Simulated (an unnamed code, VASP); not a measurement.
# Two plane-wave programs on AgI

```
Ag I
1.0
    -2.32432    2.32432    3.29075
     2.32432   -2.32432    3.29075
     2.32432    2.32432   -3.29075
Ag I
1 1
Direct
  0.25000 0.75000 0.50000
  0.00000 0.00000 0.00000
```

Alike in both runs: task single point; functional PBE0; k mesh 6 × 6 × 6; no spin polarisation.

|  | VASP | unnamed code |
| --- | --- | --- |
| version | VASP 6.6.1 | unnamed code |
| potentials or method | VASP PAW PBE potentials, release 64 (Ag, I) | plane waves, PAW |
| plane-wave cutoff (eV) | 400 | 420 |
| occupations | gaussian, width 0.01 eV | fixed |
| valence electrons in the cell | 18 | 36 |

```tsv
	VASP	unnamed code	unnamed code less VASP
gap on the k mesh at the Fermi level (eV)	3.15	3.16	+0.013
pressure (GPa)	0.2	0.5	+0.25
```

VASP's potentials hold 18 valence electrons a cell and the unnamed code's 36, so a difference there can come from the potentials and not from the codes. The unnamed code's warnings: stress exchange threshold loose, stress scf threshold loose.

Spin-orbit coupling is off throughout.

Run times:

- unnamed code: 78 s of wall time on 2 threads of an Intel Xeon 6975P-C (Granite Rapids), started by `dft run input.yaml --threads 2 --pin off --max-ram 2211MiB --backend cpu --events-out ev --progress --plain --runs-dir out`.

Each run was timed once on a host shared with other jobs, which can slow it. A time includes anything else that the run computed. The unnamed code was a development build.
